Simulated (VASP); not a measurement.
A run of VASP 6.6.1 is set up as follows.

Contents of INCAR:

```
PREC     = Accurate       # precision mode
ENCUT    = 500            # plane-wave cutoff, eV
EDIFF    = 1E-6           # SCF threshold, eV
ISMEAR   = 0              # smearing method
SIGMA    = 0.1            # smearing width, eV
LREAL    = False          # projectors in reciprocal space
LASPH    = True           # aspherical terms in the spheres
NELM     = 120            # most SCF steps
ALGO     = Normal         # electronic algorithm
ISIF     = 2              # what is computed and relaxed
LWAVE    = False          # write WAVECAR
LCHARG   = True           # write CHGCAR
GGA      = PE             # functional
LELF     = True           # ELF
LVHAR    = True         
NBANDS   = 18             # bands
GGA_COMPAT= False
```

KPOINTS

```
regular mesh
0
Gamma
  6 6 4
```

Contents of POSCAR:

```
B
1.0
    2.8864738700      0.0000000000      0.0000000000
    0.0000000000      2.8864738700      0.0000000000
    0.0000000000      0.0000000000      4.6188564800
B
6
Direct
    0.0000000000      0.0000000000      0.2500000000
    0.0000000000      0.0000000000      0.7500000000
    0.6566823100      0.2368163300      0.5000000000
    0.3433176900      0.7631836700      0.5000000000
    0.7631836700      0.6566823100      0.0000000000
    0.2368163300      0.3433176900      0.0000000000
```

Potentials or basis: VASP PAW PBE potentials, release 64 (B).

Command:

```bash
$ cat potpaw_PBE.64/B/POTCAR > POTCAR
$ mpirun -np 1 vasp_std > vasp.out
```

Question: What does it give for the pressure?

Answer: 53.9 GPa.

Question: Predict the band gap on the k mesh.

Answer: Zero (bands 9 and 10 overlap by 3.37 eV).

Question: Estimate the largest force.

Answer: 4.505 eV/Å.

Stress tensor (GPa, compression positive):
```
58.71  0.00  0.00
 0.00 58.71  0.00
 0.00  0.00 44.36
```

Caveat: the k points lie up to 0.36 Å⁻¹ apart, too coarse for converged energies and pressures of a metal; forces of over 1 eV/Å act on the atoms, so gaps and moduli don't describe the material at rest.

Cost: the PBE single point behind this (6 atoms in its input) took 14 s (wall time) on one MPI rank of Intel Xeon 8481C. The host was shared with other jobs.
